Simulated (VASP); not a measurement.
The system is Sb.

```
CELL_PARAMETERS angstrom
0.00000 2.41014 2.41014
2.41014 0.00000 2.41014
2.41014 2.41014 0.00000
ATOMIC_POSITIONS crystal
Sb 0.00000 0.00000 0.00000
```

This isn't the form of Sb at room conditions, which is rhombohedral.

* Program: VASP 6.6.1
* Task: relaxation of cell and atoms
* Functional: PBE
* Potentials or basis: VASP PAW PBE potentials, release 64 (Sb)
* Cutoff: 500 eV
* k mesh: 16 × 16 × 16
* Occupations: fermi-dirac, width 0.08 eV
* Spin: no spin polarisation

At the start: pressure -1.1 GPa; volume 28.00 Å³/atom.

Where does the relaxation end?

Over 3 steps the energy falls by 2.0 meV/atom and the volume is 27.44 Å³/atom (-2.0 %); space group Fm-3m (No. 225, to 0.1 Å) before and after.

The path:
```csv
step,energy change (eV),largest force (eV/Å),pressure (GPa),volume (Å³)
1,0.0000,0.0000,-1.12,28.00
2,-0.0016,0.0000,0.50,27.21
3,-0.0020,0.0000,0.00,27.44
```

Final structure:
```
CELL_PARAMETERS angstrom
0.00000 2.39397 2.39397
2.39397 0.00000 2.39397
2.39397 2.39397 0.00000
ATOMIC_POSITIONS crystal
Sb 0.00000 0.00000 0.00000
```

Caveat: an odd number of electrons without spin polarisation forces a metal; a magnetic or distorted state may lie lower.

Time and hardware: the PBE cell relaxation behind this took 38 s of wall time on one MPI rank of Intel Xeon 8481C. The command was `mpirun -np 1 vasp_std > vasp.out`. The host was shared with other jobs.
